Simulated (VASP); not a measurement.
# Ti12S in VASP: single point with PBE

Aim: the single point of Ti12S with PBE.

All numbers are computed with VASP 6.6.1; they aren't measurements. Logs are shortened: lines on timing, memory, paths and dates and some standing lists are left out, and cuts for length are marked.

## Step 1: The cell of the first run

The cell holds a slab with vacuum, 13 atoms: a = 5.876 Å, b = 4.650 Å, c = 21.284 Å, α = 90.00°, β = 90.00°, γ = 90.00°.

## Step 2: Single point, PBE

File INCAR:

```
PREC = Accurate
ENCUT = 520
EDIFF = 1E-6
ISMEAR = 0
SIGMA = 0.1
LREAL = F
LASPH = T
NELM = 100
ALGO = Normal
ISIF = 2
LWAVE = F
LCHARG = F
LDIPOL = T
IDIPOL = 3
DIPOL = 0.5 0.5 0.339
GGA = PE
NBANDS = 87
```

File KPOINTS:

```
Automatic mesh
0
Gamma
  5 6 1
```

File POSCAR:

```
Ti12S
1.0
    5.8763264168      0.0000000000      0.0000000000
    0.0000000000      4.6504654182      0.0000000000
    0.0000000000      0.0000000000     21.2842241242
Ti S
12 1
Direct
    0.0000000000      0.7500000000      0.1879326198
    0.5000000000      0.7500000000      0.1879326198
    0.2500000000      0.2500000000      0.2277825413
    0.7500000000      0.2500000000      0.2277825413
    0.2500000000      0.7500000000      0.3074823842
    0.7500000000      0.7500000000      0.3074823842
    0.0000000000      0.2500000000      0.3461291950
    0.5000000000      0.2500000000      0.3461291950
    0.0000000000      0.7500000000      0.4220680055
    0.5000000000      0.7500000000      0.4220680055
    0.2500000000      0.2500000000      0.4596937181
    0.7500000000      0.2500000000      0.4596937181
    0.2500000000      0.7500000000      0.5112330935
```

Potentials or basis: VASP PAW PBE potentials, release 64 (Ti_sv, S).

Run with:

```console
> cat potpaw_PBE.64/Ti_sv/POTCAR potpaw_PBE.64/S/POTCAR > POTCAR
> mpirun -np 1 vasp_std > vasp.out
```

OUTCAR:

```text
PREC = Accurate
   ENCUT = 520
   EDIFF = 1E-6
   ISMEAR = 0
   LREAL = F
   LASPH = T
   NELM = 100
   ISIF = 2
   GGA = PE

 ion  position               nearest neighbor table
   1  0.000  0.750  0.188-   3 2.88   4 2.88   3 2.88   4 2.88
   2  0.500  0.750  0.188-   3 2.88   4 2.88   3 2.88   4 2.88
   3  0.250  0.250  0.228-   5 2.88   5 2.88   1 2.88   1 2.88   2 2.88   2 2.88   8 2.92   7 2.92

   4  0.750  0.250  0.228-   6 2.88   6 2.88   1 2.88   1 2.88   2 2.88   2 2.88   8 2.92   7 2.92

   5  0.250  0.750  0.307-   9 2.85  10 2.85   7 2.87   8 2.87   7 2.87   8 2.87   3 2.88   3 2.88

   6  0.750  0.750  0.307-   9 2.85  10 2.85   7 2.87   8 2.87   7 2.87   8 2.87   4 2.88   4 2.88

   7  0.000  0.250  0.346-  11 2.83  12 2.83   9 2.83   9 2.83   5 2.87   5 2.87   6 2.87   6 2.87
                             3 2.92   4 2.92
   8  0.500  0.250  0.346-  11 2.83  12 2.83  10 2.83  10 2.83   5 2.87   5 2.87   6 2.87   6 2.87
                             3 2.92   4 2.92
   9  0.000  0.750  0.422-  13 2.40   7 2.83   7 2.83   6 2.85   5 2.85  11 2.86  12 2.86  11 2.86
                            12 2.86
  10  0.500  0.750  0.422-  13 2.40   8 2.83   8 2.83   6 2.85   5 2.85  11 2.86  12 2.86  11 2.86
                            12 2.86
  11  0.250  0.250  0.460-  13 2.57  13 2.57   7 2.83   8 2.83   9 2.86   9 2.86  10 2.86  10 2.86

  12  0.750  0.250  0.460-   7 2.83   8 2.83   9 2.86  10 2.86   9 2.86  10 2.86
  13  0.250  0.750  0.511-   9 2.40  10 2.40  11 2.57  11 2.57

  LATTYP: Found a simple orthorhombic cell.
 ALAT       =     4.6504654182
 B/A-ratio  =     1.2635996375
 C/A-ratio  =     4.5767944088

  Lattice vectors:

 A1 = (   0.0000000000,  -4.6504654182,   0.0000000000)
 A2 = (   5.8763264168,   0.0000000000,   0.0000000000)
 A3 = (   0.0000000000,   0.0000000000,  21.2842241242)

Analysis of symmetry for initial positions (statically):
=====================================================================
 Subroutine PRICEL returns:
 Original cell was already a primitive cell.

 Routine SETGRP: Setting up the symmetry group for a
 simple orthorhombic supercell.

 Subroutine GETGRP returns: Found  4 space group operations
 (whereof  1 operations were pure point group operations)
 out of a pool of  8 trial point group operations.

The static configuration has the point symmetry C_1 .
 The point group associated with its full space group is C_2v.

Analysis of symmetry for dynamics (positions and initial velocities):
=====================================================================
 Subroutine PRICEL returns:
 Original cell was already a primitive cell.

 Routine SETGRP: Setting up the symmetry group for a
 simple orthorhombic supercell.

 Subroutine GETGRP returns: Found  4 space group operations
 (whereof  1 operations were pure point group operations)
 out of a pool of  8 trial point group operations.

The dynamic configuration has the point symmetry C_1 .
 The point group associated with its full space group is C_2v.

 Subroutine INISYM returns: Found  4 space group operations
 (whereof  1 operations are pure point group operations),
 and found     1 'primitive' translations

----------------------------------------------------------------------------------------

                                     Primitive cell

  volume of cell :     581.6479

  direct lattice vectors                    reciprocal lattice vectors
     5.876326417  0.000000000  0.000000000     0.170174345  0.000000000  0.000000000
     0.000000000  4.650465418  0.000000000     0.000000000  0.215032241  0.000000000
     0.000000000  0.000000000 21.284224124     0.000000000  0.000000000  0.046983155

  length of vectors
     5.876326417  4.650465418 21.284224124     0.170174345  0.215032241  0.046983155

  position of ions in fractional coordinates (direct lattice)
     0.000000000  0.750000000  0.187932620
     0.500000000  0.750000000  0.187932620
     0.250000000  0.250000000  0.227782541
     0.750000000  0.250000000  0.227782541
     0.250000000  0.750000000  0.307482384
     0.750000000  0.750000000  0.307482384
     0.000000000  0.250000000  0.346129195
     0.500000000  0.250000000  0.346129195
     0.000000000  0.750000000  0.422068006
     0.500000000  0.750000000  0.422068006
     0.250000000  0.250000000  0.459693718
     0.750000000  0.250000000  0.459693718
     0.250000000  0.750000000  0.511233094

  ion indices of the primitive-cell ions
   primitive index   ion index
                 1           1
                 2           2
                 3           3
                 4           4
                 5           5
                 6           6
                 7           7
                 8           8
                 9           9
                10          10
                11          11
                12          12
                13          13

----------------------------------------------------------------------------------------

 KPOINTS: Automatic mesh

Automatic generation of k-mesh.
 Grid dimensions read from file:
 generate k-points for:    5    6    1

 Generating k-lattice:

  Cartesian coordinates                     Fractional coordinates (reciprocal lattice)
     0.034034869  0.000000000  0.000000000     0.200000000  0.000000000  0.000000000
     0.000000000  0.035838707  0.000000000     0.000000000  0.166666667  0.000000000
     0.000000000  0.000000000  0.046983155     0.000000000  0.000000000  1.000000000

  Length of vectors
     0.034034869  0.035838707  0.046983155

  Shift w.r.t. Gamma in fractional coordinates (k-lattice)
     0.000000000  0.000000000  0.000000000

 Subroutine IBZKPT returns following result:
 ===========================================

 Found     12 irreducible k-points:

 Following reciprocal coordinates:
            Coordinates               Weight
  0.000000  0.000000  0.000000      1.000000
  0.200000  0.000000  0.000000      2.000000
  0.400000  0.000000  0.000000      2.000000
  0.000000  0.166667  0.000000      2.000000
  0.200000  0.166667  0.000000      4.000000
  0.400000  0.166667  0.000000      4.000000
  0.000000  0.333333  0.000000      2.000000
  0.200000  0.333333  0.000000      4.000000
  0.400000  0.333333  0.000000      4.000000
  0.000000  0.500000  0.000000      1.000000
  0.200000  0.500000  0.000000      2.000000
  0.400000  0.500000  0.000000      2.000000
   k-points           NKPTS =     12   k-points in BZ     NKDIM =     12   number of bands    NBANDS=     87
   number of dos      NEDOS =    301   number of ions     NIONS =     13
   total plane-waves  NPLWV = 276480
   dimension x,y,z NGX =    48 NGY =   36 NGZ =  160
   dimension x,y,z NGXF=    96 NGYF=   72 NGZF=  320
   ions per type =              12   1
   NGX,Y,Z   is equivalent  to a cutoff of  13.58, 12.87, 12.50 a.u.
   NGXF,Y,Z  is equivalent  to a cutoff of  27.16, 25.74, 24.99 a.u.
 SYSTEM =  unknown system
   PREC   = accura    normal or accurate (medium, high low for compatibility)
   ISTART =      0    job   : 0-new  1-cont  2-samecut
   ICHARG =      2    charge: 1-file 2-atom 10-const
   ISPIN  =      1    spin polarized calculation?
   LNONCOLLINEAR =      F non collinear calculations
   LSORBIT =      F    spin-orbit coupling
   LASPH  =      T    aspherical Exc in radial PAW
   ENCUT  =  520.0 eV  38.22 Ry    6.18 a.u.  10.93  8.65 39.57*2*pi/ulx,y,z
   NELM   =    100;   NELMIN=  2; NELMDL= -5     # of ELM steps
   EDIFF  = 0.1E-05   stopping-criterion for ELM
   LREAL  =      F    real-space projection
   EDIFFG = 0.1E-04   stopping-criterion for IOM
   NSW    =      0    number of steps for IOM
   IBRION =     -1    ionic relax: 0-MD 1-quasi-New 2-CG
   NFREE  =      0    steps in history (QN), initial steepest desc. (CG)
   ISIF   =      2    stress and relaxation
   ISYM   =      2    0-nonsym 1-usesym 2-fastsym
   POTIM  = 0.5000    time-step for ionic-motion
   TEBEG  =    0.0;   TEEND  =   0.0 temperature during run
   PSTRESS=    0.0 pullay stress
   NELECT =     150.0000    total number of electrons
   NUPDOWN=      -1.0000    fix difference up-down
   EMIN   =  10.00;   EMAX   =-10.00  energy-range for DOS
   EFERMI =   0.00;   METHOD = LEGACY
   ISMEAR =     0;   SIGMA  =   0.10  broadening in eV -4-tet -1-fermi 0-gaus
   EFERMI_NEDOS =   21; number of points for ismear=-14 and -15
   IALGO  =     38    algorithm
   IMIX   =      4    mixing-type and parameters
     AMIX     =   0.40;   BMIX     =  1.00
     AMIX_MAG =   1.60;   BMIX_MAG =  1.00
  volume/ion in A,a.u.               =      44.74       301.93
  Fermi-wavevector in a.u.,A,eV,Ry     =   1.042042  1.969174 14.773905  1.085851
  Thomas-Fermi vector in A             =   2.176690
   LORBIT       =      0    0 simple, 1 ext, 2 COOP (PROOUT), +10 PAW based schemes
   GGA     = PE    functional components
   LHFCALC =     F    Hartree Fock is set to
   AEXX    =    0.0000 exact exchange contribution
   IVDW    =     0    specifies the selected vdW correction
   LEPSILON=     F    determine dielectric tensor
   LRPA    =     F    only Hartree local field effects (RPA)
 non-spin polarized calculation
 Gauss-broadening in eV      SIGMA  =   0.10
  energy-cutoff  :      520.00
  volume of cell :      581.65
 maximum number of plane-waves:     15708
 NGX is ok and might be reduce to    48

 dipolmoment           0.000000      0.000000     -0.003369 electrons x Angstroem

 number of electron     150.0000021 magnetization

 dipolmoment           0.000000      0.000000      0.007286 electrons x Angstroem

 Free energy of the ion-electron system (eV)
  ---------------------------------------------------
  ext. energy  EPLUGINS =         0.00000000
  ---------------------------------------------------
  free energy    TOTEN  =       -94.90151585 eV

  energy without entropy =      -94.77583929  energy(sigma->0) =      -94.83867757

 E-fermi :   1.0139     XC(G=0):  -5.2655

 val. band max:        1.0099479265   @ k =   0.2000   0.5000   0.0000
 cond. band min:       1.0171807259   @ k =   0.4000   0.5000   0.0000
 fundamental gap:      0.0072327993
 Fermi energy:         1.0138686529

 k-point     1 :       0.0000    0.0000    0.0000
  band No.  band energies     occupation
      1     -56.0845      2.00000
      2     -56.0466      2.00000
      3     -56.0158      2.00000
      4     -56.0021      2.00000
      5     -55.8419      2.00000
      6     -55.7726      2.00000
[... 79 lines left out ...]
     86       1.8720      0.00000
     87       1.9188      0.00000

 k-point     2 :       0.2000    0.0000    0.0000
  band No.  band energies     occupation
      1     -56.0819      2.00000
      2     -56.0424      2.00000
      3     -56.0185      2.00000
      4     -56.0064      2.00000
      5     -55.8375      2.00000
      6     -55.7785      2.00000
[... 889 lines left out ...]
     86       1.6585      0.00000
     87       1.7961      0.00000

 k-point    12 :       0.4000    0.5000    0.0000
  band No.  band energies     occupation
      1     -56.0733      2.00000
      2     -56.0259      2.00000
      3     -56.0193      2.00000
      4     -56.0147      2.00000
      5     -55.8028      2.00000
      6     -55.7746      2.00000
[... 79 lines left out ...]
     86       1.4145      0.00000
     87       1.4617      0.00000

------------------------ aborting loop because EDIFF is reached ----------------------------------------

 vacuum level on the upper side and lower side of the slab       (xc-potential included)        -0.106        -0.156

  FORCE on cell =-STRESS in cart. coord.  units (eV):
  Direction    XX          YY          ZZ          XY          YZ          ZX
  --------------------------------------------------------------------------------------
  -------------------------------------------------------------------------------------
  Total       -1.3017744     -4.8906143     -1.5645338      0.0000000      0.0000000      0.0000000
  in kB       -3.5858008    -13.4714344     -4.3095843      0.0000000      0.0000000      0.0000000
  external PRESSURE =      -7.1222731 kB  Pullay stress =       0.0000000 kB

 VOLUME and BASIS-vectors are now :
 -----------------------------------------------------------------------------
  energy-cutoff  :      520.00
  volume of cell :      581.65
      direct lattice vectors                 reciprocal lattice vectors
     5.876326417  0.000000000  0.000000000     0.170174345  0.000000000  0.000000000
     0.000000000  4.650465418  0.000000000     0.000000000  0.215032241  0.000000000
     0.000000000  0.000000000 21.284224124     0.000000000  0.000000000  0.046983155

 POSITION                                       TOTAL-FORCE (eV/Angst)
 -----------------------------------------------------------------------------------
      0.00000      3.48785      4.00000        -0.010813      0.000000      0.357776
      2.93816      3.48785      4.00000         0.010813     -0.000000      0.357776
      1.46908      1.16262      4.84817         0.000000     -0.000000      0.106784
      4.40724      1.16262      4.84817         0.000000     -0.000000      0.106047
      1.46908      3.48785      6.54452         0.000000     -0.000000     -0.460992
      4.40724      3.48785      6.54452         0.000000     -0.000000     -0.551124
      0.00000      1.16262      7.36709        -0.055257     -0.000000     -0.025337
      2.93816      1.16262      7.36709         0.055257     -0.000000     -0.025337
      0.00000      3.48785      8.98339        -0.785332     -0.000000     -0.183229
      2.93816      3.48785      8.98339         0.785332      0.000000     -0.183229
      1.46908      1.16262      9.78422         0.000000     -0.000000      0.724939
      4.40724      1.16262      9.78422         0.000000     -0.000000     -0.234626
      1.46908      3.48785     10.88120         0.000000     -0.000000      0.010552
 -----------------------------------------------------------------------------------
    total drift:                                0.000000     -0.000000      0.000144

  FREE ENERGIE OF THE ION-ELECTRON SYSTEM (eV)
  ---------------------------------------------------
  free  energy   TOTEN  =       -94.9015158485 eV

  energy  without entropy=      -94.7758392895  energy(sigma->0) =      -94.83867757

 vacuum level on the upper side and lower side of the slab         4.701         4.642
```

Run time: 65 min. Hardware: 1 thread of Intel Xeon 8259CL, shared host; peak memory 0.82 GiB.

What came out:

* Free energy: -94.9015 eV
* Largest force: 0.806 eV/Å
* Band gap on the k mesh: zero (bands 75 and 76 overlap by 0.43 eV)

Forces in eV/Å, atoms in the order of the input:
```
Ti  -0.011  0.000  0.358
Ti   0.011  0.000  0.358
Ti   0.000  0.000  0.107
Ti   0.000  0.000  0.106
Ti   0.000  0.000 -0.461
Ti   0.000  0.000 -0.551
Ti  -0.055  0.000 -0.025
Ti   0.055  0.000 -0.025
Ti  -0.785  0.000 -0.183
Ti   0.785  0.000 -0.183
Ti   0.000  0.000  0.725
Ti   0.000  0.000 -0.235
S    0.000  0.000  0.011
```
